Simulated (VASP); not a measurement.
Ti, 16 atoms in the cell. It takes space group P6_3/mmc (No. 194, hexagonal). The conventional cell has a = 2.939 Å, b = 2.939 Å, c = 4.649 Å, α = 90.00°, β = 90.00°, γ = 120.00°. Within 3.8 Å of Ti (site symmetry -6m2) lie 12 Ti at 2.88 to 2.94 Å. 

| Item | Value |
| --- | --- |
| Program | VASP 6.6.1 |
| Task | single point |
| Functional | LDA |
| Potentials or basis | VASP PAW LDA potentials, release 64 (Ti_sv) |
| Cutoff | 500 eV |
| k mesh | 4 × 4 × 2 |
| Occupations | methfessel-paxton, width 0.1 eV |
| Spin | no spin polarisation |
| Dipole correction | no |
| Further INCAR settings | ALGO = Normal; EDIFF = 1e-06; NBANDS = 110 |

Potentials or basis: VASP PAW LDA potentials, release 64 (Ti_sv).

Run with:

```bash
$ cat potpaw_LDA.64/Ti_sv/POTCAR > POTCAR
$ mpirun -np 1 vasp_std > vasp.out
```

Hardware: 1 thread of Oxide Virtual Turin-like Processor, on a shared host.

**Question.** How long does it take, and how much memory?

**Answer.** Wall time 8.2 min on 1 thread of Oxide Virtual Turin-like Processor (shared host), peak memory 0.34 GiB. Counts: scf iterations 15, k points 8.
